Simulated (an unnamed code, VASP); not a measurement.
## One calculation of Ca2HfH8, two programs

File INCAR:

```
SYSTEM = Ca2HfH8
PREC = Accurate
ENCUT = 520
EDIFF = 1E-7
ISMEAR = 0
SIGMA = 0.1
LREAL = .False.
LASPH = .True.
NELM = 60
ALGO = Fast
ISIF = 2
LWAVE = .False.
LCHARG = .True.
GGA = PE
LELF = .True.
LVHAR = .True.
NBANDS = 30
```

Contents of KPOINTS:

```
regular mesh
0
Gamma
  4 4 4
  0 0 0
```

Contents of POSCAR:

```
Ca2HfH8
1.0
    3.2389741000     -3.2389741000      0.0000000000
    3.2389741000      3.2389741000      0.0000000000
    0.0000000000      0.0000000000      5.9547814400
Ca Hf H
2 1 8
Direct
    0.0000000000      0.0000000000      0.0000000000
    0.5000000000      0.5000000000      0.2500000000
    0.0000000000      0.0000000000      0.5000000000
    0.6950000000      0.3050000000      0.0000000000
    0.6950000000      0.3050000000      0.5000000000
    0.3050000000      0.6950000000      0.0000000000
    0.3050000000      0.6950000000      0.5000000000
    0.8050000000      0.8050000000      0.2500000000
    0.8050000000      0.8050000000      0.7500000000
    0.1950000000      0.1950000000      0.2500000000
    0.1950000000      0.1950000000      0.7500000000
```

Input for the unnamed code:

```yaml
crystal:
  lattice:
    - [3.2389741, -3.2389741, 0.0]
    - [3.2389741, 3.2389741, 0.0]
    - [0.0, 0.0, 5.95478144]
  atoms:
    - { symbol: Ca, position: [0.0, 0.0, 0.0] }
    - { symbol: Ca, position: [0.5, 0.5, 0.25] }
    - { symbol: Hf, position: [0.0, 0.0, 0.5] }
    - { symbol: H, position: [0.695, 0.305, 0.0] }
    - { symbol: H, position: [0.695, 0.305, 0.5] }
    - { symbol: H, position: [0.305, 0.695, 0.0] }
    - { symbol: H, position: [0.305, 0.695, 0.5] }
    - { symbol: H, position: [0.805, 0.805, 0.25] }
    - { symbol: H, position: [0.805, 0.805, 0.75] }
    - { symbol: H, position: [0.195, 0.195, 0.25] }
    - { symbol: H, position: [0.195, 0.195, 0.75] }
basis:
  ecutwfc: 420
kpoints:
  mp_grid: { grid: [4, 4, 4] }
hamiltonian:
  xc: pbe
scf:
  occupations: { method: gaussian, width: 0.1 }
  lower_state_search: "off"
output:
  forces: true
  stress: true
  eigenvalues: true
```

Change from the starting cell: ordered mixture with vacancies on the cation sites of rutile (Cmm2, No. 35).

Alike in both runs: task single point; functional PBE; k mesh 4 × 4 × 4; occupations gaussian, width 0.1 eV; no spin polarisation.

|  | VASP | unnamed code |
| --- | --- | --- |
| version | VASP 6.6.1 | unnamed code |
| potentials or method | VASP PAW PBE potentials, release 64 (Ca_sv, Hf_pv, H) | scalar-relativistic, plane waves, PAW |
| plane-wave cutoff (eV) | 520 | 420 |
| valence electrons in the cell | 38 | 54 |

VASP gave:

```
gap on the k mesh at the Fermi level (eV)                     : none
pressure (GPa)                                                : 16.4
traceless stress, the component that is largest in VASP (GPa) : 8.85
rms of the force components (eV/Å)                            : 0.641
```

Question: Estimate the unnamed code's values.

Answer: gap on the k mesh at the Fermi level (eV): none; pressure (GPa): 16.5; traceless stress, the component that is largest in VASP (GPa): 8.88; rms of the force components (eV/Å): 0.630.

Atom by atom the forces differ by 0.012 eV/Å (rms over components). A gap of «none» marks a metal or a gap that the smearing closes. VASP's potentials hold 38 valence electrons a cell and the unnamed code's 54, so a difference there can come from the potentials and not from the codes.

Spin-orbit coupling is off throughout.

Run times:

- unnamed code: 19 s of wall time on 1 thread of an Arm Neoverse N1, started by `dft run input.yaml --threads 1 --pin off --max-ram 2560MiB --backend cpu --events-out ev --progress --plain --runs-dir out`.

Each time is that of a single run on a host shared with other jobs, which can slow it. A run may also have computed things that aren't shown. The unnamed code was a development build.
